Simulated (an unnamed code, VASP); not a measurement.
**Ta: VASP beside the unnamed code**

```xyz
2
Lattice="2.8870 0.0000 0.0000 -1.4435 2.5003 0.0000 0.0000 0.0000 5.1114" Properties=species:S:1:pos:R:3 pbc="T T T"
Ta    0.0000    1.6668    1.2778
Ta    1.4435    0.8334    3.8335
```

Alike in both runs: task relaxation of cell and atoms; functional r2SCAN; k mesh 21 × 21 × 12; occupations gaussian, width 0.1 eV; no spin polarisation.

```csv
,VASP,unnamed code
version,VASP 6.6.1,unnamed code
potentials or method,"VASP PAW PBE potentials, release 64 (Ta_pv)","scalar-relativistic, plane waves, PAW"
plane-wave cutoff (eV),600,500
valence electrons in the cell,22,26
```

```csv
,VASP,unnamed code,unnamed code less VASP
"gap on the k mesh at the Fermi level, each at its own relaxed structure (eV)",none,none,-
relaxed volume (Å³/atom),18.54,18.49,-0.054
relaxed length of the cell vector where the two differ most in proportion (Å),5.127,5.119,-0.0079
```

VASP's potentials were made for PBE, not for r2SCAN. A gap of «none» marks a metal or a gap that the smearing closes. VASP's potentials hold 22 valence electrons a cell and the unnamed code's 26, so a difference there can come from the potentials and not from the codes.

Spin-orbit coupling is off throughout.
